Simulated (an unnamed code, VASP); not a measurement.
One calculation of Te, two programs

```
CELL_PARAMETERS angstrom
8.53669 0.00000 0.00000
0.00000 3.04566 0.00000
0.00000 0.00000 4.48490
ATOMIC_POSITIONS crystal
Te 0.75000 0.50000 0.53014
Te 0.25000 0.50000 0.46986
Te 0.00000 0.50000 0.00000
Te 0.50000 0.50000 0.00000
```

Alike in both runs: task single point; functional PBE; k mesh 6 × 14 × 10; occupations gaussian, width 0.1 eV; no spin polarisation.

|  | VASP | unnamed code |
| --- | --- | --- |
| version | VASP 6.6.1 | unnamed code |
| potentials or method | VASP PAW PBE potentials, release 64 (Te) | scalar-relativistic, plane waves, PAW |
| plane-wave cutoff (eV) | 520 | 420 |
| valence electrons in the cell | 24 | 64 |

```tsv
	VASP	unnamed code	unnamed code less VASP
gap on the k mesh at the Fermi level (eV)	none	none	-
pressure (GPa)	8.1	8.1	+0.01
traceless stress, the component that is largest in VASP (GPa)	1.05	1.05	+0.005
rms of the force components (eV/Å)	0.113	0.113	-0.0005
```

Atom by atom the forces differ by 0.001 eV/Å (rms over components). A gap of «none» marks a metal or a gap that the smearing closes. VASP's potentials hold 24 valence electrons a cell and the unnamed code's 64, so a difference there can come from the potentials and not from the codes.

Neither program's run includes spin-orbit coupling.

How long it took:

|  | VASP | unnamed code |
| --- | --- | --- |
| wall time | not given | 43 s |
| run on | 1 core | 1 thread |
| processor | Intel Xeon Platinum 8488C (Sapphire Rapids) | not recorded |
| launch command | `mpirun -np 1 vasp_std > vasp.out` | `dft run input.yaml --threads 1 --pin off --max-ram 1331MiB --backend cpu --events-out ev --progress --plain --runs-dir out` |

Each run was timed once on a shared host, so it is rough. A time includes anything else that the run computed. The unnamed code was a development build. These times show the scale of the cost.
